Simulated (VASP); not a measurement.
# P in VASP: notebook

P is run at these levels: PBE; tasks: single point.

Everything below comes from runs of VASP 6.6.1. Logs are shortened: lines on timing, memory, paths and dates and some standing lists are left out, and cuts for length are marked.

## Step 1: The cell of the first run

The cell holds a slab with vacuum, 12 atoms: a = 3.310 Å, b = 4.558 Å, c = 28.409 Å, α = 90.00°, β = 90.00°, γ = 90.00°.

## Step 2: Single point, PBE

INCAR

```
SYSTEM = P
ALGO = Normal
DIPOL = 0.5 0.5 0.500
EDIFF = 1E-6
ENCUT = 520
GGA = PE
IDIPOL = 3
ISIF = 2
ISMEAR = 0
KPAR = 2
LASPH = .True.
LCHARG = .False.
LDIPOL = .True.
LREAL = .False.
LWAVE = .False.
NBANDS = 42
NELM = 100
PREC = Accurate
SIGMA = 0.05
```

KPOINTS

```
k-points
0
Gamma
  10 8 1
  0 0 0
```

POSCAR

```
P
1.0
    3.3104324780      0.0000000000      0.0000000000
    0.0000000000      4.5577727481      0.0000000000
    0.0000000000      0.0000000000     28.4086952485
P
12
Direct
    0.5000000000      0.9137202409      0.2640036768
    0.0000000000      0.5862797591      0.2640036768
    0.5000000000      0.0862797591      0.3387434508
    0.0000000000      0.4137202409      0.3387434508
    0.0000000000      0.9137202409      0.4626301130
    0.5000000000      0.5862797591      0.4626301130
    0.0000000000      0.0862797591      0.5373698870
    0.5000000000      0.4137202409      0.5373698870
    0.5000000000      0.9137202409      0.6612565492
    0.0000000000      0.5862797591      0.6612565492
    0.5000000000      0.0862797591      0.7359963232
    0.0000000000      0.4137202409      0.7359963232
```

Potentials or basis: VASP PAW PBE potentials, release 64 (P).

The run is started by

```console
$ cat potpaw_PBE.64/P/POTCAR > POTCAR
$ mpirun -np 2 vasp_std > vasp.out
```

OUTCAR:

```text
SYSTEM = P
   EDIFF = 1E-6
   ENCUT = 520
   GGA = PE
   ISIF = 2
   ISMEAR = 0
   LASPH = .True.
   LREAL = .False.
   NELM = 100
   PREC = Accurate

 ion  position               nearest neighbor table
   1  0.500  0.914  0.264-   2 2.23   2 2.23   3 2.26
   2  0.000  0.586  0.264-   1 2.23   1 2.23   4 2.26
   3  0.500  0.086  0.339-   4 2.23   4 2.23   1 2.26
   4  0.000  0.414  0.339-   3 2.23   3 2.23   2 2.26
   5  0.000  0.914  0.463-   6 2.23   6 2.23   7 2.26
   6  0.500  0.586  0.463-   5 2.23   5 2.23   8 2.26
   7  0.000  0.086  0.537-   8 2.23   8 2.23   5 2.26
   8  0.500  0.414  0.537-   7 2.23   7 2.23   6 2.26
   9  0.500  0.914  0.661-  10 2.23  10 2.23  11 2.26
  10  0.000  0.586  0.661-   9 2.23   9 2.23  12 2.26
  11  0.500  0.086  0.736-  12 2.23  12 2.23   9 2.26
  12  0.000  0.414  0.736-  11 2.23  11 2.23  10 2.26

  LATTYP: Found a simple orthorhombic cell.
 ALAT       =     3.3104324780
 B/A-ratio  =     1.3767907300
 C/A-ratio  =     8.5815661359

  Lattice vectors:

 A1 = (   3.3104324780,   0.0000000000,   0.0000000000)
 A2 = (   0.0000000000,   4.5577727481,   0.0000000000)
 A3 = (   0.0000000000,   0.0000000000,  28.4086952485)

Analysis of symmetry for initial positions (statically):
=====================================================================
 Subroutine PRICEL returns:
 Original cell was already a primitive cell.

 Routine SETGRP: Setting up the symmetry group for a
 simple orthorhombic supercell.

 Subroutine GETGRP returns: Found  8 space group operations
 (whereof  4 operations were pure point group operations)
 out of a pool of  8 trial point group operations.

The static configuration has the point symmetry C_2h.
 The point group associated with its full space group is D_2h.

Analysis of symmetry for dynamics (positions and initial velocities):
=====================================================================
 Subroutine PRICEL returns:
 Original cell was already a primitive cell.

 Routine SETGRP: Setting up the symmetry group for a
 simple orthorhombic supercell.

 Subroutine GETGRP returns: Found  8 space group operations
 (whereof  4 operations were pure point group operations)
 out of a pool of  8 trial point group operations.

The dynamic configuration has the point symmetry C_2h.
 The point group associated with its full space group is D_2h.

 Subroutine INISYM returns: Found  8 space group operations
 (whereof  4 operations are pure point group operations),
 and found     1 'primitive' translations

----------------------------------------------------------------------------------------

                                     Primitive cell

  volume of cell :     428.6360

  direct lattice vectors                    reciprocal lattice vectors
     3.310432478  0.000000000  0.000000000     0.302075335  0.000000000  0.000000000
     0.000000000  4.557772748  0.000000000     0.000000000  0.219405410  0.000000000
     0.000000000  0.000000000 28.408695248     0.000000000  0.000000000  0.035200490

  length of vectors
     3.310432478  4.557772748 28.408695248     0.302075335  0.219405410  0.035200490

  position of ions in fractional coordinates (direct lattice)
     0.500000000  0.913720241  0.264003677
     0.000000000  0.586279759  0.264003677
     0.500000000  0.086279759  0.338743451
     0.000000000  0.413720241  0.338743451
     0.000000000  0.913720241  0.462630113
     0.500000000  0.586279759  0.462630113
     0.000000000  0.086279759  0.537369887
     0.500000000  0.413720241  0.537369887
     0.500000000  0.913720241  0.661256549
     0.000000000  0.586279759  0.661256549
     0.500000000  0.086279759  0.735996323
     0.000000000  0.413720241  0.735996323

  ion indices of the primitive-cell ions
   primitive index   ion index
                 1           1
                 2           2
                 3           3
                 4           4
                 5           5
                 6           6
                 7           7
                 8           8
                 9           9
                10          10
                11          11
                12          12

----------------------------------------------------------------------------------------

 KPOINTS: k-points

Automatic generation of k-mesh.
 Grid dimensions read from file:
 generate k-points for:   10    8    1

 Generating k-lattice:

  Cartesian coordinates                     Fractional coordinates (reciprocal lattice)
     0.030207534  0.000000000  0.000000000     0.100000000  0.000000000  0.000000000
     0.000000000  0.027425676  0.000000000     0.000000000  0.125000000  0.000000000
     0.000000000  0.000000000  0.035200490     0.000000000  0.000000000  1.000000000

  Length of vectors
     0.030207534  0.027425676  0.035200490

  Shift w.r.t. Gamma in fractional coordinates (k-lattice)
     0.000000000  0.000000000  0.000000000

 Subroutine IBZKPT returns following result:
 ===========================================

 Found     30 irreducible k-points:

 Following reciprocal coordinates:
            Coordinates               Weight
  0.000000  0.000000  0.000000      1.000000
  0.100000  0.000000  0.000000      2.000000
  0.200000  0.000000  0.000000      2.000000
  0.300000  0.000000  0.000000      2.000000
  0.400000  0.000000  0.000000      2.000000
  0.500000  0.000000  0.000000      1.000000
[... 16 lines left out ...]
  0.400000  0.375000  0.000000      4.000000
  0.500000  0.375000  0.000000      2.000000
 [... further k-points ...]
   k-points           NKPTS =     30   k-points in BZ     NKDIM =     30   number of bands    NBANDS=     42
   number of dos      NEDOS =    301   number of ions     NIONS =     12
   total plane-waves  NPLWV = 217728
   dimension x,y,z NGX =    28 NGY =   36 NGZ =  216
   dimension x,y,z NGXF=    56 NGYF=   72 NGZF=  432
   ions per type =              12
   NGX,Y,Z   is equivalent  to a cutoff of  14.06, 13.13, 12.64 a.u.
   NGXF,Y,Z  is equivalent  to a cutoff of  28.12, 26.26, 25.28 a.u.
 SYSTEM =  P
   PREC   = accura    normal or accurate (medium, high low for compatibility)
   ISTART =      0    job   : 0-new  1-cont  2-samecut
   ICHARG =      2    charge: 1-file 2-atom 10-const
   ISPIN  =      1    spin polarized calculation?
   LNONCOLLINEAR =      F non collinear calculations
   LSORBIT =      F    spin-orbit coupling
   LASPH  =      T    aspherical Exc in radial PAW
   ENCUT  =  520.0 eV  38.22 Ry    6.18 a.u.   6.16  8.47 52.82*2*pi/ulx,y,z
   NELM   =    100;   NELMIN=  2; NELMDL= -5     # of ELM steps
   EDIFF  = 0.1E-05   stopping-criterion for ELM
   LREAL  =      F    real-space projection
   EDIFFG = 0.1E-04   stopping-criterion for IOM
   NSW    =      0    number of steps for IOM
   IBRION =     -1    ionic relax: 0-MD 1-quasi-New 2-CG
   NFREE  =      0    steps in history (QN), initial steepest desc. (CG)
   ISIF   =      2    stress and relaxation
   ISYM   =      2    0-nonsym 1-usesym 2-fastsym
   POTIM  = 0.5000    time-step for ionic-motion
   TEBEG  =    0.0;   TEEND  =   0.0 temperature during run
   PSTRESS=    0.0 pullay stress
   NELECT =      60.0000    total number of electrons
   NUPDOWN=      -1.0000    fix difference up-down
   EMIN   =  10.00;   EMAX   =-10.00  energy-range for DOS
   EFERMI =   0.00;   METHOD = LEGACY
   ISMEAR =     0;   SIGMA  =   0.05  broadening in eV -4-tet -1-fermi 0-gaus
   EFERMI_NEDOS =   21; number of points for ismear=-14 and -15
   IALGO  =     38    algorithm
   IMIX   =      4    mixing-type and parameters
     AMIX     =   0.40;   BMIX     =  1.00
     AMIX_MAG =   1.60;   BMIX_MAG =  1.00
  volume/ion in A,a.u.               =      35.72       241.05
  Fermi-wavevector in a.u.,A,eV,Ry     =   0.850020  1.606304  9.830666  0.722534
  Thomas-Fermi vector in A             =   1.965932
   LORBIT       =      0    0 simple, 1 ext, 2 COOP (PROOUT), +10 PAW based schemes
   GGA     = PE    functional components
   LHFCALC =     F    Hartree Fock is set to
   AEXX    =    0.0000 exact exchange contribution
   IVDW    =     0    specifies the selected vdW correction
   LEPSILON=     F    determine dielectric tensor
   LRPA    =     F    only Hartree local field effects (RPA)
 non-spin polarized calculation
 Gauss-broadening in eV      SIGMA  =   0.05
  energy-cutoff  :      520.00
  volume of cell :      428.64
 maximum number of plane-waves:     11610
 NGX is ok and might be reduce to    28

 dipolmoment           0.000000      0.000000      0.000000 electrons x Angstroem

 number of electron      59.9999998 magnetization

 dipolmoment           0.000000      0.000000     -0.000000 electrons x Angstroem

 Free energy of the ion-electron system (eV)
  ---------------------------------------------------
  ext. energy  EPLUGINS =         0.00000000
  ---------------------------------------------------
  free energy    TOTEN  =       -64.48745294 eV

  energy without entropy =      -64.48745294  energy(sigma->0) =      -64.48745294

 E-fermi :   1.3936     XC(G=0):  -5.8239

 val. band max:        1.1938251883   @ k =   0.0000   0.0000   0.0000
 cond. band min:       1.5918538422   @ k =   0.0000   0.0000   0.0000
 fundamental gap:      0.3980286539
 Fermi energy:         1.3936112536

 k-point     1 :       0.0000    0.0000    0.0000
  band No.  band energies     occupation
      1     -14.1049      2.00000
      2     -14.0561      2.00000
      3     -14.0290      2.00000
      4     -11.6737      2.00000
      5     -11.5729      2.00000
      6     -11.4964      2.00000
[... 34 lines left out ...]
     41       4.2289      0.00000
     42       4.2486      0.00000
[... 994 lines left out ...]
      2     -10.9840      2.00000
      3     -10.9554      2.00000
      4     -10.9554      2.00000
      5     -10.9490      2.00000
      6     -10.9490      2.00000
[... 34 lines left out ...]
     41       4.3532      0.00000
     42       4.3532      0.00000

 [... further k-points ...]

------------------------ aborting loop because EDIFF is reached ----------------------------------------

 vacuum level on the upper side and lower side of the slab       (xc-potential included)        -0.112        -0.112

  FORCE on cell =-STRESS in cart. coord.  units (eV):
  Direction    XX          YY          ZZ          XY          YZ          ZX
  --------------------------------------------------------------------------------------
  -------------------------------------------------------------------------------------
  Total       -0.5115231     -0.3363898     -0.7111017      0.0000000      0.0000000      0.0000000
  in kB       -1.9119968     -1.2573746     -2.6579917      0.0000000      0.0000000      0.0000000
  external PRESSURE =      -1.9424544 kB  Pullay stress =       0.0000000 kB

 VOLUME and BASIS-vectors are now :
 -----------------------------------------------------------------------------
  energy-cutoff  :      520.00
  volume of cell :      428.64
      direct lattice vectors                 reciprocal lattice vectors
     3.310432478  0.000000000  0.000000000     0.302075335  0.000000000  0.000000000
     0.000000000  4.557772748  0.000000000     0.000000000  0.219405410  0.000000000
     0.000000000  0.000000000 28.408695248     0.000000000  0.000000000  0.035200490

 POSITION                                       TOTAL-FORCE (eV/Angst)
 -----------------------------------------------------------------------------------
      1.65522      4.16453      7.50000        -0.000000     -0.069365      0.059667
      0.00000      2.67213      7.50000         0.000000      0.069365      0.059667
      1.65522      0.39324      9.62326        -0.000000      0.037059     -0.059637
      0.00000      1.88564      9.62326        -0.000000     -0.037059     -0.059637
      0.00000      4.16453     13.14272        -0.000000     -0.040371      0.037964
      1.65522      2.67213     13.14272         0.000000      0.040371      0.037964
      0.00000      0.39324     15.26598         0.000000      0.040371     -0.037964
      1.65522      1.88564     15.26598        -0.000000     -0.040371     -0.037964
      1.65522      4.16453     18.78544        -0.000000     -0.037059      0.059637
      0.00000      2.67213     18.78544         0.000000      0.037059      0.059637
      1.65522      0.39324     20.90870         0.000000      0.069365     -0.059667
      0.00000      1.88564     20.90870        -0.000000     -0.069365     -0.059667
 -----------------------------------------------------------------------------------
    total drift:                               -0.000000      0.000000     -0.000000

  FREE ENERGIE OF THE ION-ELECTRON SYSTEM (eV)
  ---------------------------------------------------
  free  energy   TOTEN  =       -64.4874529439 eV

  energy  without entropy=      -64.4874529438  energy(sigma->0) =      -64.48745294

 vacuum level on the upper side and lower side of the slab         5.806         5.806
```

It took 3.9 min on 2 MPI ranks of Intel Xeon 6975P-C (Granite Rapids), shared host; peak memory 0.68 GiB.

Results:

* Free energy: -64.4875 eV
* Largest force: 0.091 eV/Å
* Band gap on the k mesh: 0.40 eV

Forces in eV/Å, atoms in the order of the input:
```
P    0.000 -0.069  0.060
P    0.000  0.069  0.060
P    0.000  0.037 -0.060
P    0.000 -0.037 -0.060
P    0.000 -0.040  0.038
P    0.000  0.040  0.038
P    0.000  0.040 -0.038
P    0.000 -0.040 -0.038
P    0.000 -0.037  0.060
P    0.000  0.037  0.060
P    0.000  0.069 -0.060
P    0.000 -0.069 -0.060
```

## Step 3: Single point, PBE

INCAR

```
SYSTEM = P
ALGO     = Normal         ! electronic algorithm
DIPOL    = 0.5 0.5 0.500
EDIFF    = 1E-7           ! SCF threshold, eV
ENCUT    = 520            ! plane-wave cutoff, eV
GGA      = PE             ! functional
IDIPOL   = 3            
ISIF     = 2              ! what is computed and relaxed
ISMEAR   = 0              ! smearing method
KPAR     = 2            
LASPH    = .True.         ! aspherical terms in the spheres
LCHARG   = .False.        ! write CHGCAR
LDIPOL   = .True.       
LREAL    = .False.        ! projectors in reciprocal space
LWAVE    = .False.        ! write WAVECAR
NBANDS   = 42             ! bands
NELM     = 60             ! most SCF steps
PREC     = Accurate       ! precision mode
SIGMA    = 0.05           ! smearing width, eV
```

KPOINTS is that of step 2.

POSCAR

```
P
1.0
    3.3104324780      0.0000000000      0.0000000000
    0.0000000000      4.5577727481      0.0000000000
    0.0000000000      0.0000000000     28.4086952485
P
12
Direct
    0.5000000000      0.9134461571      0.2642487231
    0.0000000000      0.5865538429      0.2642487231
    0.5000000000      0.0863298681      0.3389109084
    0.0000000000      0.4136701319      0.3389109084
    0.0000000000      0.9136859833      0.4626318834
    0.5000000000      0.5863140167      0.4626318834
    0.0000000000      0.0863136683      0.5373667513
    0.5000000000      0.4136863317      0.5373667513
    0.5000000000      0.9136699177      0.6610897848
    0.0000000000      0.5863300823      0.6610897848
    0.5000000000      0.0865536807      0.7357519490
    0.0000000000      0.4134463193      0.7357519490
```

Potentials or basis: VASP PAW PBE potentials, release 64 (P).

The run is started by

```console
$ cat potpaw_PBE.64/P/POTCAR > POTCAR
$ mpirun -np 2 vasp_std > vasp.out
```

Wall time 4.1 min (2 MPI ranks of Intel Xeon 6975P-C (Granite Rapids), shared host); peak memory 0.68 GiB.

Results (log left out):

* Free energy: -64.4883 eV
* Largest force: 0.064 eV/Å
* Band gap on the k mesh: 0.40 eV

Forces on the atoms (eV/Å):
```
P    0.000 -0.044  0.045
P    0.000  0.044  0.045
P    0.000  0.036 -0.046
P    0.000 -0.036 -0.046
P    0.000 -0.037  0.038
P    0.000  0.037  0.038
P    0.000  0.037 -0.038
P    0.000 -0.037 -0.038
P    0.000 -0.036  0.046
P    0.000  0.036  0.046
P    0.000  0.044 -0.045
P    0.000 -0.044 -0.045
```

Levels at points of the mesh, in eV from the valence-band top:
| k point | band 27 | band 28 | band 29 | band 30 | band 31 | band 32 | band 33 | band 34 |
| --- | --- | --- | --- | --- | --- | --- | --- | --- |
| (0.00, 0.00, 0.00) | -1.70 | -0.70 | -0.34 | 0.00 | 0.40 | 0.72 | 0.89 | 1.22 |
| (0.50, 0.00, 0.00) | -2.31 | -2.31 | -2.14 | -2.14 | 0.83 | 0.83 | 0.94 | 0.94 |
| (0.00, 0.50, 0.00) | -1.45 | -1.45 | -1.38 | -1.38 | 1.72 | 1.72 | 1.75 | 1.75 |
| (0.50, 0.50, 0.00) | -1.57 | -1.57 | -1.53 | -1.53 | 2.03 | 2.03 | 2.07 | 2.07 |

## Step 4: Single point, PBE

INCAR

```
SYSTEM = P
PREC = Accurate ; ENCUT = 520
EDIFF = 1E-7 ; ISMEAR = 0
SIGMA = 0.05 ; LREAL = .False.
LASPH = .True. ; NELM = 100
ALGO = Normal ; ISIF = 2
LWAVE = .False. ; LCHARG = .False.
LDIPOL = .True. ; IDIPOL = 3
DIPOL = 0.5 0.5 0.500 ; GGA = PE
NBANDS = 42 ; EFIELD = 0.3
KPAR = 2
```

KPOINTS

```
Automatic mesh
0
Gamma
  10 8 1
  0 0 0
```

POSCAR

```
P
1.0
    3.3104324780      0.0000000000      0.0000000000
    0.0000000000      4.5577727481      0.0000000000
    0.0000000000      0.0000000000     28.4086952485
P
12
Direct
    0.5000000000      0.9137202409      0.2640036768
    0.0000000000      0.5862797591      0.2640036768
    0.5000000000      0.0862797591      0.3387434508
    0.0000000000      0.4137202409      0.3387434508
    0.0000000000      0.9137202409      0.4626301130
    0.5000000000      0.5862797591      0.4626301130
    0.0000000000      0.0862797591      0.5373698870
    0.5000000000      0.4137202409      0.5373698870
    0.5000000000      0.9137202409      0.6612565492
    0.0000000000      0.5862797591      0.6612565492
    0.5000000000      0.0862797591      0.7359963232
    0.0000000000      0.4137202409      0.7359963232
```

The run is started by

```console
$ cat potpaw_PBE.64/P/POTCAR > POTCAR
$ mpirun -np 2 vasp_std > vasp.out
```

It took 11 min on 2 MPI ranks of Intel Xeon 6975P-C (Granite Rapids), shared host; peak memory 0.69 GiB.

The run converged. Its results:

| Item | Value |
| --- | --- |
| Free energy | -64.5404 eV |
| Largest force | 0.092 eV/Å |
| Band gap on the k mesh | 0.14 eV |

Forces on the atoms (eV/Å):
```
P    0.000 -0.064  0.061
P    0.000  0.064  0.061
P    0.000  0.042 -0.061
P    0.000 -0.042 -0.061
P    0.000 -0.034  0.034
P    0.000  0.034  0.034
P    0.000  0.046 -0.035
P    0.000 -0.046 -0.035
P    0.000 -0.031  0.052
P    0.000  0.031  0.052
P    0.000  0.076 -0.052
P    0.000 -0.076 -0.052
```

Levels at points of the mesh, in eV from the valence-band top:
```tsv
k point	band 27	band 28	band 29	band 30	band 31	band 32	band 33	band 34
(0.00, 0.00, 0.00)	-1.71	-0.91	-0.46	0.00	0.14	0.61	0.89	0.92
(0.50, 0.00, 0.00)	-2.43	-2.43	-2.07	-2.07	0.52	0.52	0.78	0.78
(0.00, 0.50, 0.00)	-1.59	-1.56	-1.28	-1.25	1.34	1.36	1.61	1.62
(0.50, 0.50, 0.00)	-1.71	-1.71	-1.36	-1.36	1.67	1.67	1.96	1.96
```

## Step 5: Single point, PBE

INCAR

```
ALGO = Normal ; DIPOL = 0.5 0.5 0.500
EDIFF = 1E-6 ; ENCUT = 520
GGA = PE ; IDIPOL = 3
ISIF = 2 ; ISMEAR = 0
KPAR = 2 ; LASPH = T
LCHARG = F ; LDIPOL = T
LREAL = F ; LWAVE = F
NBANDS = 42 ; NELM = 100
PREC = Accurate ; SIGMA = 0.05
```

KPOINTS

```
k-points
0
Gamma
  10 8 1
```

POSCAR is that of step 4.

The run is started by

```console
$ cat potpaw_PBE.64/P/POTCAR > POTCAR
$ mpirun -np 2 vasp_std > vasp.out
```

Wall time 4.6 min (2 MPI ranks of Intel Xeon 6975P-C (Granite Rapids), shared host); peak memory 0.67 GiB.

The run converged. Its results:

```yaml
Free_energy: -64.4875 eV
Largest_force: 0.091 eV/Å
Band_gap_on_the_k_mesh: 0.40 eV
```

Forces on the atoms (eV/Å):
```
P    0.000 -0.069  0.060
P    0.000  0.069  0.060
P    0.000  0.037 -0.060
P    0.000 -0.037 -0.060
P    0.000 -0.040  0.038
P    0.000  0.040  0.038
P    0.000  0.040 -0.038
P    0.000 -0.040 -0.038
P    0.000 -0.037  0.060
P    0.000  0.037  0.060
P    0.000  0.069 -0.060
P    0.000 -0.069 -0.060
```

Levels at points of the mesh, in eV from the valence-band top:
| k point | band 27 | band 28 | band 29 | band 30 | band 31 | band 32 | band 33 | band 34 |
| --- | --- | --- | --- | --- | --- | --- | --- | --- |
| (0.00, 0.00, 0.00) | -1.70 | -0.70 | -0.34 | 0.00 | 0.40 | 0.72 | 0.89 | 1.23 |
| (0.50, 0.00, 0.00) | -2.30 | -2.30 | -2.14 | -2.14 | 0.84 | 0.84 | 0.95 | 0.95 |
| (0.00, 0.50, 0.00) | -1.44 | -1.44 | -1.37 | -1.37 | 1.73 | 1.73 | 1.75 | 1.75 |
| (0.50, 0.50, 0.00) | -1.56 | -1.56 | -1.53 | -1.53 | 2.03 | 2.03 | 2.07 | 2.07 |

(Part 1 of 2 ends here.)
